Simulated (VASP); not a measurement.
Input of a VASP 6.6.1 run:

INCAR

```
PREC = Accurate
ENCUT = 520
EDIFF = 1E-6
ISMEAR = 0
SIGMA = 0.1
LREAL = F
LASPH = T
NELM = 80
ALGO = Fast
ISIF = 2
LWAVE = F
LCHARG = F
GGA = PS
NBANDS = 35
```

Contents of KPOINTS:

```
Automatic mesh
0
Gamma
  12 12 4
```

File POSCAR:

```
Hf2S
1.0
    3.3465310240      0.0000000000      0.0000000000
   -1.6732655120      2.8981808813      0.0000000000
    0.5248906131      0.0000000000     11.6642358468
Hf S
4 2
Direct
    0.6604767603      0.3307815804      0.8985457524
    0.3296951799      0.6692184196      0.3985457524
    0.6703048201      0.3307815804      0.6014542476
    0.3395232397      0.6692184196      0.1014542476
   -0.0015325856     -0.0030651712      0.7500000000
    0.0015325856      0.0030651712      0.2500000000
```

Potentials or basis: VASP PAW PBE potentials, release 64 (Hf_pv, S).

Run with:

```sh
$ cat potpaw_PBE.64/Hf_pv/POTCAR potpaw_PBE.64/S/POTCAR > POTCAR
$ mpirun -np 1 vasp_std > vasp.out
```

**Question.** Estimate the pressure.

**Answer.** -0.3 GPa.

**Question.** Predict the band gap on the k mesh.

**Answer.** Zero (bands 26 and 27 overlap by 1.05 eV).

**Question.** Estimate the largest force.

**Answer.** 0.011 eV/Å.

Stress tensor (GPa, compression positive):
```
-0.60  0.00 -4.63
 0.00 -0.30  0.00
-4.63  0.00  0.07
```

Caveat: the cell differs from its parent crystal (shear of c along a, cell held: +4.5 %, then relaxed in part); the PAW data sets were made with another functional, which shifts forces and pressure a little; spin-orbit coupling is left out, which moves the levels of the heavy elements.

Timing: the PBEsol single point behind this (6 atoms in its input) took 19 min of wall time on one MPI rank of virtual AMD Turin. The host was shared with other jobs, which can slow a run.
